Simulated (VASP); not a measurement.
Set up this calculation in VASP 6.6.1, as the native input.

| Quantity | Value |
| --- | --- |
| Task | single point |
| Functional | PBEsol |
| Potentials or basis | VASP PAW PBE potentials, release 64 (Ge_d, Mg) |
| Cutoff | 520 eV |
| k mesh | 4 × 3 × 1 |
| Occupations | gaussian, width 0.03 eV |
| Spin | no spin polarisation |
| Dipole correction | yes |
| Further INCAR settings | ALGO = Normal; EDIFF = 1e-06; NBANDS = 79; NELMDL = -8 |

The structure of Mg2Ge lies in POSCAR:

```
Mg2Ge
1.0
    4.4999460113      0.0000000000      0.0000000000
    0.0000000000      6.3638846737      0.0000000000
    0.0000000000      0.0000000000     27.4998274440
Ge Mg
7 14
Direct
    0.0000000000      0.0000000000      0.2531058098
    0.5000000000      0.5000000000      0.3350071280
    0.0000000000      0.0000000000      0.4188638392
    0.5000000000      0.5000000000      0.4999985659
    0.0000000000      0.0000000000      0.5811364970
    0.5000000000      0.5000000000      0.6649992363
    0.0000000000      0.0000000000      0.7469014868
    0.5000000000      0.2301321602      0.2576897061
    0.5000000000      0.7698678398      0.2576897061
    0.0000000000      0.7550970628      0.3359016506
    0.0000000000      0.2449029372      0.3359016506
    0.5000000000      0.2478266426      0.4179417301
    0.5000000000      0.7521733574      0.4179417301
    0.0000000000      0.7514750554      0.4999974720
    0.0000000000      0.2485249446      0.4999974720
    0.5000000000      0.2478231468      0.5820541182
    0.5000000000      0.7521768532      0.5820541182
    0.0000000000      0.7550964527      0.6640977051
    0.0000000000      0.2449035473      0.6640977051
    0.5000000000      0.2301398134      0.7423113364
    0.5000000000      0.7698601866      0.7423113364
```

One way to write it, as run:

INCAR

```
  PREC = Accurate
  ENCUT = 520
  EDIFF = 1E-6
  ISMEAR = 0
  SIGMA = 0.03
  LREAL = False
  LASPH = True
  NELM = 120
  ALGO = Normal
  ISIF = 2
  LWAVE = False
  LCHARG = False
  LDIPOL = True
  IDIPOL = 3
  DIPOL = 0.5 0.5 0.500
  GGA = PS
  NBANDS = 79
  GGA_COMPAT = False
  NELMDL = -8
```

KPOINTS

```
Automatic mesh
0
Gamma
  4 3 1
```

Potentials or basis: VASP PAW PBE potentials, release 64 (Ge_d, Mg).

Launch:

```sh
$ cat potpaw_PBE.64/Ge_d/POTCAR potpaw_PBE.64/Mg/POTCAR > POTCAR
$ mpirun -np 1 vasp_std > vasp.out
```

It gave:

* Largest force: 0.050 eV/Å
* Band gap on the k mesh: 0.19 eV (least direct gap 0.29 eV)

Caveat: the PAW data sets were made with another functional, which shifts forces and pressure a little.

Wall time 20 min on 1 thread of Oxide Virtual Turin-like Processor, on a shared host, peak memory 0.8 GiB.
